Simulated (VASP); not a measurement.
Write the native input for VASP 6.6.1 that does the following.

* Task: relaxation of the atoms
* Functional: PBE
* Dispersion: D3(BJ)
* Potentials or basis: VASP PAW PBE potentials, release 64 (N)
* Cutoff: 520 eV
* k mesh: 1 × 1 × 1
* Occupations: gaussian, width 0.005 eV
* Spin: no spin polarisation
* Dipole correction: no
* Further INCAR settings: ALGO = Normal; EDIFF = 1e-07; ISYM = 0; NELMDL = -8; IBRION = 2; EDIFFG = -0.01; NSW = 100

The structure of N2 lies in POSCAR:

```
N
1.0
   14.0000000000      0.0000000000      0.0000000000
    0.0000000000     14.5000000000      0.0000000000
    0.0000000000      0.0000000000     15.0000000000
N
2
Direct
    0.5009633264      0.4994906331      0.4639244556
    0.4990366736      0.5005093669      0.5360755444
```

The input as run:

INCAR

```
PREC     = Accurate       # precision mode
ENCUT    = 520            # plane-wave cutoff, eV
EDIFF    = 1E-7           # SCF threshold, eV
ISMEAR   = 0              # smearing method
SIGMA    = 0.005          # smearing width, eV
LREAL    = F              # projectors in reciprocal space
LASPH    = T              # aspherical terms in the spheres
NELM     = 120            # most SCF steps
ALGO     = Normal         # electronic algorithm
ISIF     = 2              # what is computed and relaxed
LWAVE    = F              # write WAVECAR
LCHARG   = F              # write CHGCAR
GGA      = PE             # functional
IVDW     = 12             # dispersion correction
IBRION   = 2              # ionic algorithm
NSW      = 100            # ionic steps
EDIFFG   = -0.01          # ionic threshold
ISYM     = 0            
GGA_COMPAT= F            
NELMIN   = 4            
NELMDL   = -8
```

KPOINTS

```
Automatic mesh
0
Gamma
  1 1 1
```

Potentials or basis: VASP PAW PBE potentials, release 64 (N).

Command:

```console
$ cat potpaw_PBE.64/N/POTCAR > POTCAR
$ mpirun -np 1 vasp_gam > vasp.out
```

Results of the run:

The gap between the frontier levels is 8.07 eV and the dispersion energy per atom is -0.006 eV.

Caveat: the standard files for N, O and F lose accuracy on very short bonds.

Run time: 25 min on 1 thread of Intel Xeon 8259CL, on a shared host, peak memory 1.7 GiB.
